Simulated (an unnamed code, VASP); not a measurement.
**PtS2 in VASP and in the unnamed code**

```
Pt S
1.0
     3.57652    0.00000    0.00000
    -1.78826    3.09735    0.00000
     0.00000    0.00000    6.49701
Pt S
1 2
Direct
  0.00000 0.00000 0.00000
  0.33333 0.66667 0.18895
  0.66667 0.33333 0.81105
```

Alike in both runs: functional PBE; k mesh 12 × 12 × 4; occupations gaussian, width 0.02 eV; no spin polarisation.

The unnamed code relaxed the structure, and its values are those at the end. VASP's run is a single point on that final structure, the one shown.

```csv
,VASP,unnamed code
version,VASP 6.6.1,unnamed code
potentials or method,"VASP PAW PBE potentials, release 64 (Pt, S)","scalar-relativistic, plane waves, PAW"
plane-wave cutoff (eV),520,420
valence electrons in the cell,22,30
```

The unnamed code gave:

```
gap on the k mesh at the Fermi level (eV) : 1.49
least direct gap on the mesh (eV)         : 1.57
pressure (GPa)                            : 0.0
rms of the force components (eV/Å)        : 0.000
```

Problem. Estimate VASP's values.

Solution. gap on the k mesh at the Fermi level (eV): 1.50; least direct gap on the mesh (eV): 1.57; pressure (GPa): -0.3; rms of the force components (eV/Å): 0.017.

VASP's potentials hold 22 valence electrons a cell and the unnamed code's 30, so a difference there can come from the potentials and not from the codes.

Neither program's run includes spin-orbit coupling.

Run times:

- unnamed code: 12 s of wall time on 1 thread of an Arm Neoverse V2, started by `dft run input.yaml --threads 1 --pin off --max-ram 2560MiB --backend cpu --events-out ev --progress --plain --runs-dir out`.

Each time is that of a single run on a host shared with other jobs, which can slow it. The unnamed code's time covers its whole relaxation, of 2 steps. The unnamed code was a development build. These times show the scale of the cost.
